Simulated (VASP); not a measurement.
# CoO (Pm-3m) in VASP: notebook

Runs on CoO. Level: r2SCAN. Tasks: relaxation of cell and atoms, single point.

All numbers are computed with VASP 6.6.1; they aren't measurements. Logs are shortened: lines on timing, memory, paths and dates and some standing lists are left out, and cuts for length are marked.

**1. The cell of the first run**

Symmetry: Pm-3m, No. 221, cubic system. The conventional cell has a = 2.651 Å, b = 2.651 Å, c = 2.651 Å, α = 90.00°, β = 90.00°, γ = 90.00°. Within 3.0 Å of Co (site symmetry m-3m) lie 8 O at 2.30 Å and 6 Co at 2.65 Å. Within 3.0 Å of O (site symmetry m-3m) lie 8 Co at 2.30 Å and 6 O at 2.65 Å.

**2. Relaxation of cell and atoms, r2SCAN**

File POSCAR:

```
CoO
1.0
    2.6514650000      0.0000000000      0.0000000000
    0.0000000000      2.6514650000      0.0000000000
    0.0000000000      0.0000000000      2.6514650000
Co O
1 1
Direct
    0.0000000000      0.0000000000      0.0000000000
    0.5000000000      0.5000000000      0.5000000000
```

File INCAR.step1:

```
SYSTEM = CoO
ALGO = Normal
EDIFF = 1E-5
EDIFFG = -0.005
ENCUT = 660
GGA = PE
GGA_COMPAT = .FALSE.
IBRION = 2
ISIF = 3
ISMEAR = -1
LASPH = .TRUE.
LCHARG = .FALSE.
LREAL = .FALSE.
LWAVE = .TRUE.
NELM = 120
NELMIN = 4
NSW = 100
PREC = Accurate
SIGMA = 0.0175
```

File INCAR.step2:

```
SYSTEM = CoO
ALGO = Normal
EDIFF = 1E-7
EDIFFG = -0.1
ENCUT = 660
GGA_COMPAT = .FALSE.
IBRION = 2
ISIF = 3
ISMEAR = -1
ISTART = 1
LASPH = .TRUE.
LCHARG = .FALSE.
LMIXTAU = .TRUE.
LREAL = .FALSE.
LWAVE = .FALSE.
METAGGA = R2SCAN
NELM = 120
NELMIN = 4
NSW = 60
PREC = Accurate
SIGMA = 0.0175
```

File KPOINTS:

```
k-points
0
G
  7 7 7
  0 0 0
```

Potentials or basis: VASP PAW PBE potentials, release 64 (Co, O).

Launch:

```sh
$ cat potpaw_PBE.64/Co/POTCAR potpaw_PBE.64/O/POTCAR > POTCAR
$ cp INCAR.step1 INCAR
$ mpirun -np 1 vasp_std > vasp.out
$ cp INCAR.step2 INCAR
$ mpirun -np 1 vasp_std > vasp.out
```

OUTCAR:

```text
SYSTEM = CoO
   EDIFF = 1E-7
   EDIFFG = -0.1
   ENCUT = 660
   IBRION = 2
   ISIF = 3
   ISMEAR = -1
   ISTART = 1
   LASPH = .TRUE.
   LREAL = .FALSE.
   METAGGA = R2SCAN
   NELM = 120
   NELMIN = 4
   NSW = 60
   PREC = Accurate

 ion  position               nearest neighbor table
   1  0.000  0.000  0.000-   2 2.30   2 2.30   2 2.30   2 2.30   2 2.30   2 2.30   2 2.30   2 2.30

   2  0.500  0.500  0.500-   1 2.30   1 2.30   1 2.30   1 2.30   1 2.30   1 2.30   1 2.30   1 2.30

  LATTYP: Found a simple cubic cell.
 ALAT       =     2.6514650000

  Lattice vectors:

 A1 = (   2.6514650000,   0.0000000000,   0.0000000000)
 A2 = (   0.0000000000,   2.6514650000,   0.0000000000)
 A3 = (   0.0000000000,   0.0000000000,   2.6514650000)

Analysis of symmetry for initial positions (statically):
=====================================================================
 Subroutine PRICEL returns:
 Original cell was already a primitive cell.

 Routine SETGRP: Setting up the symmetry group for a
 simple cubic supercell.

 Subroutine GETGRP returns: Found 48 space group operations
 (whereof 48 operations were pure point group operations)
 out of a pool of 48 trial point group operations.

The static configuration has the point symmetry O_h .

Analysis of symmetry for dynamics (positions and initial velocities):
=====================================================================
 Subroutine PRICEL returns:
 Original cell was already a primitive cell.

 Routine SETGRP: Setting up the symmetry group for a
 simple cubic supercell.

 Subroutine GETGRP returns: Found 48 space group operations
 (whereof 48 operations were pure point group operations)
 out of a pool of 48 trial point group operations.

The dynamic configuration has the point symmetry O_h .

 Subroutine INISYM returns: Found 48 space group operations
 (whereof 48 operations are pure point group operations),
 and found     1 'primitive' translations

----------------------------------------------------------------------------------------

                                     Primitive cell

  volume of cell :      18.6405

  direct lattice vectors                    reciprocal lattice vectors
     2.651465000  0.000000000  0.000000000     0.377149991  0.000000000  0.000000000
     0.000000000  2.651465000  0.000000000     0.000000000  0.377149991  0.000000000
     0.000000000  0.000000000  2.651465000     0.000000000  0.000000000  0.377149991

  length of vectors
     2.651465000  2.651465000  2.651465000     0.377149991  0.377149991  0.377149991

  position of ions in fractional coordinates (direct lattice)
     0.000000000  0.000000000  0.000000000
     0.500000000  0.500000000  0.500000000

  ion indices of the primitive-cell ions
   primitive index   ion index
                 1           1
                 2           2

----------------------------------------------------------------------------------------

 KPOINTS: k-points

Automatic generation of k-mesh.
 Grid dimensions read from file:
 generate k-points for:    7    7    7

 Generating k-lattice:

  Cartesian coordinates                     Fractional coordinates (reciprocal lattice)
     0.053878570  0.000000000  0.000000000     0.142857143  0.000000000  0.000000000
     0.000000000  0.053878570  0.000000000     0.000000000  0.142857143  0.000000000
     0.000000000  0.000000000  0.053878570     0.000000000  0.000000000  0.142857143

  Length of vectors
     0.053878570  0.053878570  0.053878570

  Shift w.r.t. Gamma in fractional coordinates (k-lattice)
     0.000000000  0.000000000  0.000000000

 Subroutine IBZKPT returns following result:
 ===========================================

 Found     20 irreducible k-points:

 Following reciprocal coordinates:
            Coordinates               Weight
  0.000000  0.000000  0.000000      1.000000
  0.142857  0.000000  0.000000      6.000000
  0.285714  0.000000  0.000000      6.000000
  0.428571  0.000000  0.000000      6.000000
  0.142857  0.142857  0.000000     12.000000
  0.285714  0.142857  0.000000     24.000000
[... 12 lines left out ...]
  0.428571  0.428571  0.285714     24.000000
  0.428571  0.428571  0.428571      8.000000
   k-points           NKPTS =     20   k-points in BZ     NKDIM =     20   number of bands    NBANDS=     11
   number of dos      NEDOS =    301   number of ions     NIONS =      2
   total plane-waves  NPLWV =  13824
   dimension x,y,z NGX =    24 NGY =   24 NGZ =   24
   dimension x,y,z NGXF=    48 NGYF=   48 NGZF=   48
   ions per type =               1   1
   NGX,Y,Z   is equivalent  to a cutoff of  15.05, 15.05, 15.05 a.u.
   NGXF,Y,Z  is equivalent  to a cutoff of  30.10, 30.10, 30.10 a.u.
 SYSTEM =  CoO
   PREC   = accura    normal or accurate (medium, high low for compatibility)
   ISTART =      1    job   : 0-new  1-cont  2-samecut
   ICHARG =      0    charge: 1-file 2-atom 10-const
   ISPIN  =      1    spin polarized calculation?
   LNONCOLLINEAR =      F non collinear calculations
   LSORBIT =      F    spin-orbit coupling
   LASPH  =      T    aspherical Exc in radial PAW
   ENCUT  =  660.0 eV  48.51 Ry    6.96 a.u.   5.55  5.55  5.55*2*pi/ulx,y,z
   NELM   =    120;   NELMIN=  4; NELMDL=  0     # of ELM steps
   EDIFF  = 0.1E-06   stopping-criterion for ELM
   LREAL  =      F    real-space projection
   EDIFFG = -.1E+00   stopping-criterion for IOM
   NSW    =     60    number of steps for IOM
   IBRION =      2    ionic relax: 0-MD 1-quasi-New 2-CG
   NFREE  =      1    steps in history (QN), initial steepest desc. (CG)
   ISIF   =      3    stress and relaxation
   ISYM   =      2    0-nonsym 1-usesym 2-fastsym
   POTIM  = 0.5000    time-step for ionic-motion
   TEBEG  =    0.0;   TEEND  =   0.0 temperature during run
   PSTRESS=    0.0 pullay stress
   NELECT =      15.0000    total number of electrons
   NUPDOWN=      -1.0000    fix difference up-down
   EMIN   =  10.00;   EMAX   =-10.00  energy-range for DOS
   EFERMI =   0.00;   METHOD = LEGACY
   ISMEAR =    -1;   SIGMA  =   0.02  broadening in eV -4-tet -1-fermi 0-gaus
   EFERMI_NEDOS =   21; number of points for ismear=-14 and -15
   IALGO  =     38    algorithm
   IMIX   =      4    mixing-type and parameters
     AMIX     =   0.40;   BMIX     =  1.00
     AMIX_MAG =   1.60;   BMIX_MAG =  1.00
  volume/ion in A,a.u.               =       9.32        62.90
  Fermi-wavevector in a.u.,A,eV,Ry     =   1.522718  2.877519 31.547403  2.318669
  Thomas-Fermi vector in A             =   2.631259
   LORBIT       =      0    0 simple, 1 ext, 2 COOP (PROOUT), +10 PAW based schemes
   METAGGA = R2SCAN    functional components
   LHFCALC =     F    Hartree Fock is set to
   AEXX    =    0.0000 exact exchange contribution
   IVDW    =     0    specifies the selected vdW correction
   LEPSILON=     F    determine dielectric tensor
   LRPA    =     F    only Hartree local field effects (RPA)
 conjugate gradient relaxation of ions
 non-spin polarized calculation
  energy-cutoff  :      660.00
  volume of cell :       18.64
 maximum number of plane-waves:       739
 NGX is ok and might be reduce to    24

--------------------------------------- Ionic step        1  -------------------------------------------

 number of electron      14.9999997 magnetization

 Free energy of the ion-electron system (eV)
  ---------------------------------------------------
  ext. energy  EPLUGINS =         0.00000000
  ---------------------------------------------------
  free energy    TOTEN  =       -18.69361909 eV

  energy without entropy =      -18.68673997  energy(sigma->0) =      -18.69017953

------------------------ aborting loop because EDIFF is reached ----------------------------------------

  FORCE on cell =-STRESS in cart. coord.  units (eV):
  Direction    XX          YY          ZZ          XY          YZ          ZX
  --------------------------------------------------------------------------------------
  -------------------------------------------------------------------------------------
  Total       -3.1826222     -3.1826222     -3.1826222      0.0000000      0.0000000      0.0000000
  in kB     -273.5507879   -273.5507879   -273.5507879      0.0000000      0.0000000      0.0000000
  external PRESSURE =    -273.5507879 kB  Pullay stress =       0.0000000 kB

 VOLUME and BASIS-vectors are now :
 -----------------------------------------------------------------------------
  energy-cutoff  :      660.00
  volume of cell :       18.64
      direct lattice vectors                 reciprocal lattice vectors
     2.651465000  0.000000000  0.000000000     0.377149991  0.000000000  0.000000000
     0.000000000  2.651465000  0.000000000     0.000000000  0.377149991  0.000000000
     0.000000000  0.000000000  2.651465000     0.000000000  0.000000000  0.377149991

 POSITION                                       TOTAL-FORCE (eV/Angst)
 -----------------------------------------------------------------------------------
      0.00000      0.00000      0.00000         0.000000      0.000000      0.000000
      1.32573      1.32573      1.32573         0.000000      0.000000      0.000000
 -----------------------------------------------------------------------------------
    total drift:                                0.000000      0.000000     -0.000000

  FREE ENERGIE OF THE ION-ELECTRON SYSTEM (eV)
  ---------------------------------------------------
  free  energy   TOTEN  =       -18.6936190948 eV

  energy  without entropy=      -18.6867399682  energy(sigma->0) =      -18.69017953

--------------------------------------- Ionic step        2  -------------------------------------------

 number of electron      15.0000002 magnetization

 E-fermi :  11.6375     XC(G=0): -15.1392

 val. band max:       11.6299926722   @ k =   0.2857   0.1429   0.0000
 cond. band min:      11.6757973561   @ k =   0.4286   0.2857   0.1429
 fundamental gap:      0.0458046840
 Fermi energy:        11.6375003334

 k-point     1 :       0.0000    0.0000    0.0000
  band No.  band energies     occupation
      1     -12.0348      2.00000
      2       7.6997      2.00000
      3       7.6997      2.00000
      4       7.6997      2.00000
      5       7.7400      2.00000
      6       7.7400      2.00000
      7      11.1819      2.00000
      8      11.1819      2.00000
      9      11.1819      2.00000
     10      14.7721      0.00000
     11      29.5871      0.00000

 k-point     2 :       0.1429    0.0000    0.0000
  band No.  band energies     occupation
      1     -11.7621      2.00000
      2       5.5762      2.00000
      3       7.4328      2.00000
      4       7.4328      2.00000
      5       7.8422      2.00000
      6       8.9506      2.00000
      7      11.2071      2.00000
      8      11.5150      1.99818
      9      11.5150      1.99818
     10      15.8674      0.00000
     11      28.8715      0.00000
[... 272 lines left out ...]
 POSITION                                       TOTAL-FORCE (eV/Angst)
 -----------------------------------------------------------------------------------
      0.00000      0.00000      0.00000         0.000000     -0.000000      0.000000
      1.22396      1.22396      1.22396         0.000000      0.000000      0.000000
 -----------------------------------------------------------------------------------
    total drift:                                0.000000      0.000000     -0.000000

  FREE ENERGIE OF THE ION-ELECTRON SYSTEM (eV)
  ---------------------------------------------------
  free  energy   TOTEN  =       -18.7988302937 eV

  energy  without entropy=      -18.7942750107  energy(sigma->0) =      -18.79655265

--------------------------------------- Ionic step        3  -------------------------------------------

 number of electron      14.9999995 magnetization

 Free energy of the ion-electron system (eV)
  ---------------------------------------------------
  ext. energy  EPLUGINS =         0.00000000
  ---------------------------------------------------
  free energy    TOTEN  =       -18.93624286 eV

  energy without entropy =      -18.93166039  energy(sigma->0) =      -18.93395163

 E-fermi :   9.8903     XC(G=0): -14.4410

 val. band max:        9.8671182978   @ k =   0.4286   0.4286   0.4286
 cond. band min:       9.9324477053   @ k =   0.4286   0.2857   0.1429
 fundamental gap:      0.0653294075
 Fermi energy:         9.8902724433

 k-point     1 :       0.0000    0.0000    0.0000
  band No.  band energies     occupation
      1     -12.6330      2.00000
      2       6.4299      2.00000
      3       6.4299      2.00000
      4       6.4299      2.00000
      5       6.5844      2.00000
      6       6.5844      2.00000
      7       9.5293      2.00000
      8       9.5293      2.00000
      9       9.5293      2.00000
     10      12.2070      0.00000
     11      27.2310      0.00000

 k-point     2 :       0.1429    0.0000    0.0000
  band No.  band energies     occupation
      1     -12.4018      2.00000
      2       4.5162      2.00000
      3       6.2034      2.00000
      4       6.2034      2.00000
      5       6.6692      2.00000
      6       7.5782      2.00000
      7       9.5501      2.00000
      8       9.8171      1.96985
      9       9.8171      1.96985
     10      13.3108      0.00000
     11      26.2748      0.00000
[... 272 lines left out ...]
 POSITION                                       TOTAL-FORCE (eV/Angst)
 -----------------------------------------------------------------------------------
      0.00000      0.00000      0.00000         0.000000     -0.000000      0.000000
      1.26474      1.26474      1.26474         0.000000      0.000000      0.000000
 -----------------------------------------------------------------------------------
    total drift:                                0.000000      0.000000     -0.000000

  FREE ENERGIE OF THE ION-ELECTRON SYSTEM (eV)
  ---------------------------------------------------
  free  energy   TOTEN  =       -18.9362428619 eV

  energy  without entropy=      -18.9316603916  energy(sigma->0) =      -18.93395163

 reached required accuracy - stopping structural energy minimisation
```

Wall time 1.9 min (1 thread of Intel Xeon 8481C, shared host); peak memory 0.16 GiB.

What came out:

```
Free energy                           : -18.9362 eV
Relaxed volume                        : 8.09 Å³/atom
Relaxed cell                          : a = 2.529 Å, b = 2.529 Å, c = 2.529 Å, α = 90.00°, β = 90.00°, γ = 90.00°
Space group after relaxing (to 0.1 Å) : Pm-3m (No. 221)
Energy gained by relaxing             : 121.3 meV/atom
Ionic steps                           : 3
Pressure after relaxing               : -0.4 GPa
Band gap on the k mesh                : zero (an odd number of electrons rules out a gap without spin polarisation)
```

The path:
| step | energy change (eV) | largest force (eV/Å) | pressure (GPa) | volume (Å³) |
| --- | --- | --- | --- | --- |
| 1 | 0.0000 | 0.0000 | -27.36 | 18.64 |
| 2 | -0.1052 | 0.0000 | 32.40 | 14.67 |
| 3 | -0.2426 | 0.0000 | -0.42 | 16.18 |

Final structure:
```
CELL_PARAMETERS angstrom
2.52948 0.00000 0.00000
0.00000 2.52948 0.00000
0.00000 0.00000 2.52948
ATOMIC_POSITIONS crystal
Co 0.00000 0.00000 0.00000
O 0.50000 0.50000 0.50000
```

Caveat: the PAW data sets were made with another functional, which shifts forces and pressure a little; an odd number of electrons without spin polarisation forces a metal; a magnetic or distorted state may lie lower; the run has no spin polarisation; semilocal functionals often make such compounds metallic where correlation or magnetic order opens a gap, which also shifts bond lengths. Spin polarisation is off, so any magnetic state and its effect on volume and gap are missing.

**3. Single point, r2SCAN**

This run uses another cell than the first one, of 8.06 Å³/atom.

File POSCAR:

```
CoO
1.0
    2.5257832470      0.0000000000      0.0000000000
    0.0000000000      2.5257832470      0.0000000000
    0.0000000000      0.0000000000      2.5257832470
Co O
1 1
Direct
    0.0000000000      0.0000000000      0.0000000000
    0.5000000000      0.5000000000      0.5000000000
```

File INCAR.step1:

```
PREC = Accurate
ENCUT = 660
ISMEAR = -1
SIGMA = 0.0175
LREAL = F
LASPH = T
NELM = 120
NBANDS = 14
GGA = PE
ALGO = Normal
EDIFF = 1E-5
LWAVE = T
LCHARG = F
GGA_COMPAT = F
```

File INCAR.step2:

```
PREC = Accurate
ENCUT = 660
EDIFF = 1E-6
ISMEAR = -1
SIGMA = 0.0175
LREAL = F
LASPH = T
NELM = 120
ALGO = Normal
ISIF = 2
LWAVE = F
LCHARG = F
METAGGA = R2SCAN
LMIXTAU = T
NBANDS = 14
ISTART = 1
GGA_COMPAT = F
```

File KPOINTS:

```
Automatic mesh
0
Gamma
  7 7 7
```

Potentials or basis: VASP PAW PBE potentials, release 64 (Co, O).

Launch:

```sh
$ cat potpaw_PBE.64/Co/POTCAR potpaw_PBE.64/O/POTCAR > POTCAR
$ cp INCAR.step1 INCAR
$ mpirun -np 1 vasp_std > vasp.out
$ cp INCAR.step2 INCAR
$ mpirun -np 1 vasp_std > vasp.out
```

It took 51 s on 1 thread of Intel Xeon 8481C, shared host; peak memory 0.14 GiB.

The run converged. Its results:

| Property | Result |
| --- | --- |
| Free energy | -18.9299 eV |
| Pressure | 0.5 GPa |
| Band gap on the k mesh | zero (an odd number of electrons rules out a gap without spin polarisation) |

Levels at points of the mesh, in eV from the Fermi level:
| k point | band 5 | band 6 | band 7 | band 8 | band 9 | band 10 | band 11 | band 12 |
| --- | --- | --- | --- | --- | --- | --- | --- | --- |
| (0.00, 0.00, 0.00) | -3.33 | -3.33 | -0.36 | -0.36 | -0.36 | 2.35 | 17.37 | 17.37 |

Caveat: the PAW data sets were made with another functional, which shifts forces and pressure a little; an odd number of electrons without spin polarisation forces a metal; a magnetic or distorted state may lie lower; the run has no spin polarisation; semilocal functionals often make such compounds metallic where correlation or magnetic order opens a gap, which also shifts bond lengths. With open d or f shells a metallic result of r2SCAN can be an artefact of self-interaction; +U or a hybrid may open a gap.

(Part 1 of 2 ends here.)

The gap in the log of VASP goes by the Fermi energy; the results here count the filled bands.